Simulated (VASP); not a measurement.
Write the native input for VASP 6.6.1 that does the following.

* Task: electric field gradients
* Functional: PBE
* Potentials or basis: VASP PAW PBE potentials, release 64 (Li_sv)
* Cutoff: 520 eV
* k mesh: 14 × 14 × 14
* Occupations: fermi-dirac, width 0.03 eV
* Spin: no spin polarisation
* Dipole correction: no
* Further INCAR settings: ALGO = Normal; EDIFF = 1e-08; NBANDS = 8

The structure of Li lies in POSCAR:

```
Li
1.0
   -1.7177556387      1.7177556387      1.7177556387
    1.7177556387     -1.7177556387      1.7177556387
    1.7177556387      1.7177556387     -1.7177556387
Li
1
Direct
    0.0000000000      0.0000000000      0.0000000000
```

These files were run (other wordings do the same):

INCAR

```
ALGO = Normal ; EDIFF = 1E-8
ENCUT = 520 ; GGA = PE
ISIF = 2 ; ISMEAR = -1
LASPH = True ; LCHARG = False
LEFG = True ; LREAL = False
LWAVE = False ; NBANDS = 8
NELM = 60 ; PREC = Accurate
SIGMA = 0.03
```

KPOINTS

```
k-points
0
Gamma
  14 14 14
```

Potentials or basis: VASP PAW PBE potentials, release 64 (Li_sv).

The run is started by

```bash
$ cat potpaw_PBE.64/Li_sv/POTCAR > POTCAR
$ mpirun -np 1 vasp_std > vasp.out
```

It gave:

```json
{"Band gap on the k mesh": "zero (an odd number of electrons rules out a gap without spin polarisation)", "Largest electric field gradient by atom": "under 0.05 V/Å² on every atom"}
```

Wall time 20 s on 1 thread of Intel Xeon 8259CL, on a shared host, peak memory 0.13 GiB.
